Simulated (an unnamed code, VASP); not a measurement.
**ScSb2N3 in VASP and in the unnamed code**

```xyz
6
Lattice="5.8668 0.0000 0.0000 -2.9334 5.0808 0.0000 0.0000 0.0000 3.0909" Properties=species:S:1:pos:R:3 pbc="T T T"
Sc    0.0000    0.0000    0.0000
Sb    0.0000    3.3872    0.0000
Sb    2.9334    1.6936    0.0000
N    -1.4667    2.5404    1.5454
N     1.4667    2.5404    1.5454
N     2.9334    0.0000    1.5454
```

Change from the starting cell: species swapped into the CeSi2Ru3 type (P6/mmm, No. 191).

Alike in both runs: functional PBE; k mesh 3 × 3 × 6; occupations gaussian, width 0.1 eV; no spin polarisation.

The unnamed code relaxed the structure, and its values are those at the end. VASP's run is a single point on that final structure, the one shown.

|  | VASP | unnamed code |
| --- | --- | --- |
| version | VASP 6.6.1 | unnamed code |
| potentials or method | VASP PAW PBE potentials, release 64 (Sc_sv, Sb, N) | scalar-relativistic, plane waves, PAW |
| plane-wave cutoff (eV) | 520 | 420 |
| valence electrons in the cell | 36 | 56 |

The unnamed code gave:

```
gap on the k mesh at the Fermi level (eV) : none
pressure (GPa)                            : 0.0
```

Task: Which values does VASP return?

Result: gap on the k mesh at the Fermi level (eV): none; pressure (GPa): -0.5.

A gap of «none» marks a metal or a gap that the smearing closes. With one functional, cell and mesh, what is left measures potentials, basis and numerics. VASP's potentials hold 36 valence electrons a cell and the unnamed code's 56, so a difference there can come from the potentials and not from the codes.

The k mesh is coarse, so the values compare programs but aren't converged. Spin-orbit coupling is off throughout.

Cost of the runs:

|  | VASP | unnamed code |
| --- | --- | --- |
| wall time | not given | 24 s |
| run on | 1 core | 1 thread |
| processor | Intel Xeon Platinum 8259CL (Skylake/Cascade Lake) | Arm Neoverse V1 |
| launch command | `mpirun -np 1 vasp_std > vasp.out` | `dft run input.yaml --threads 1 --pin off --max-ram 2560MiB --backend cpu --events-out ev --progress --plain --runs-dir out` |

Each time is that of a single run on a shared host, so it is rough. The unnamed code's time covers its whole relaxation, of 7 steps. The unnamed code was a development build.
